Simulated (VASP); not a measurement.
Write the native input for VASP 6.6.1 that does the following.

- Task: electric field gradients
- Functional: PBEsol
- Potentials or basis: VASP PAW PBE potentials, release 64 (Al)
- Cutoff: 400 eV
- k mesh: 15 × 15 × 15
- Occupations: fermi-dirac, width 0.05 eV
- Spin: no spin polarisation
- Dipole correction: no
- Further INCAR settings: ALGO = Normal; EDIFF = 1e-08; NBANDS = 8

The structure of Al lies in POSCAR:

```
Al
1.0
    2.6847885020      0.0000000000      0.0000000000
    0.0000000000      2.6847885020      0.0000000000
    0.0000000000      0.0000000000      2.6847885020
Al
1
Direct
    0.0000000000      0.0000000000      0.0000000000
```

This cell differs from its parent crystal: functional pbesol, volume scaled by 0.96.

One way to write it, as run:

INCAR

```
SYSTEM = Al
PREC = Accurate
ENCUT = 400
EDIFF = 1E-8
ISMEAR = -1
SIGMA = 0.05
LREAL = .FALSE.
LASPH = .TRUE.
NELM = 120
ALGO = Normal
ISIF = 2
LWAVE = .FALSE.
LCHARG = .FALSE.
GGA = PS
LEFG = .TRUE.
NBANDS = 8
GGA_COMPAT = .FALSE.
```

KPOINTS

```
regular mesh
0
G
  15 15 15
  0 0 0
```

Potentials or basis: VASP PAW PBE potentials, release 64 (Al).

Run with:

```sh
$ cat potpaw_PBE.64/Al/POTCAR > POTCAR
$ mpirun -np 1 vasp_std > vasp.out
```

Results of the run:

```
Pressure : 1.2 GPa
```

Caveat: without QUAD_EFG the Cq values of the log hold for a quadrupole moment of 1 mb, not for the nuclei; the PAW data sets were made with another functional, which shifts forces and pressure a little.

It took 17 s on 1 thread of Intel Xeon 8259CL, with other jobs on the host, peak memory 0.12 GiB.
